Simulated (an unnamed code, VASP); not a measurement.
**Two plane-wave programs on W**

INCAR

```
PREC = Accurate ; ENCUT = 520
EDIFF = 1E-6 ; ISMEAR = -1
SIGMA = 0.1 ; LREAL = F
LASPH = T ; NELM = 80
ALGO = Normal ; ISIF = 2
LWAVE = F ; LCHARG = F
GGA = RE ; NBANDS = 36
```

The input KPOINTS:

```
regular mesh
0
Gamma
  15 15 4
```

POSCAR

```
W
1.0
    2.7171813065      0.0000000000      0.0000000000
   -1.3585906533      2.3531480381      0.0000000000
    0.0000000000      0.0000000000      9.5836899848
W
4
Direct
    0.0000000000      1.0000000000      0.0000000000
    1.0000000000      1.0000000000      0.5000000000
    0.3333333333      0.6666666667      0.2500000000
    0.6666666667      0.3333333333      0.7500000000
```

Input for the unnamed code:

```yaml
crystal:
  lattice:
    - [2.7171813065, 0.0, 0.0]
    - [-1.3585906533, 2.3531480381, 0.0]
    - [0.0, 0.0, 9.5836899848]
  atoms:
    - { symbol: W, position: [0.0, 1.0, 0.0] }
    - { symbol: W, position: [1.0, 1.0, 0.5] }
    - { symbol: W, position: [0.3333333333, 0.6666666667, 0.25] }
    - { symbol: W, position: [0.6666666667, 0.3333333333, 0.75] }
hamiltonian:
  xc: revpbe
  pseudopotentials:
    kind: paw
    paw:
      W: "pseudopotentials/W.paw"
basis:
  ecutwfc: 420
  fft_grid_basis: typed
kpoints:
  mp_grid: { grid: [15, 15, 4], shift: [0, 0, 0] }
magnetization:
  spin_polarized: false
scf:
  occupations: { method: fermi_dirac, width: 0.1 }
  lower_state_search: "off"
output:
  stress: true
  write_density: true
  write_potential: true
  elf: true
  volumetric_format: npy
```

Alike in both runs: task single point; functional revPBE; k mesh 15 × 15 × 4; occupations fermi-dirac, width 0.1 eV; no spin polarisation.

|  | VASP | unnamed code |
| --- | --- | --- |
| version | VASP 6.6.1 | unnamed code |
| potentials or method | VASP PAW PBE potentials, release 64 (W_sv) | plane waves (420 eV) with PAW, scalar-relativistic |
| plane-wave cutoff (eV) | 520 | 420 |
| valence electrons in the cell | 56 | 56 |

```csv
,VASP,unnamed code,unnamed code less VASP
pressure (GPa),28.0,27.1,-0.82
"traceless stress, the component that is largest in VASP (GPa)",-3.80,-3.68,+0.119
```

VASP's potentials were made for PBE, not for revPBE. With one functional, cell and mesh, what is left measures potentials, basis and numerics.

Spin-orbit coupling is off throughout.

Time and hardware:

|  | unnamed code | VASP |
| --- | --- | --- |
| wall time | 4 s | not given |
| run on | 2 threads | 1 core |
| processor | Arm Neoverse V2 | Intel Xeon 6975P-C (Granite Rapids) |
| launch command | not recorded | `mpirun -np 1 vasp_std > vasp.out` |

Each run was timed once on a host shared with other jobs, which can slow it. A run may also have computed things that aren't shown. The unnamed code was a development build. These times show the scale of the cost.
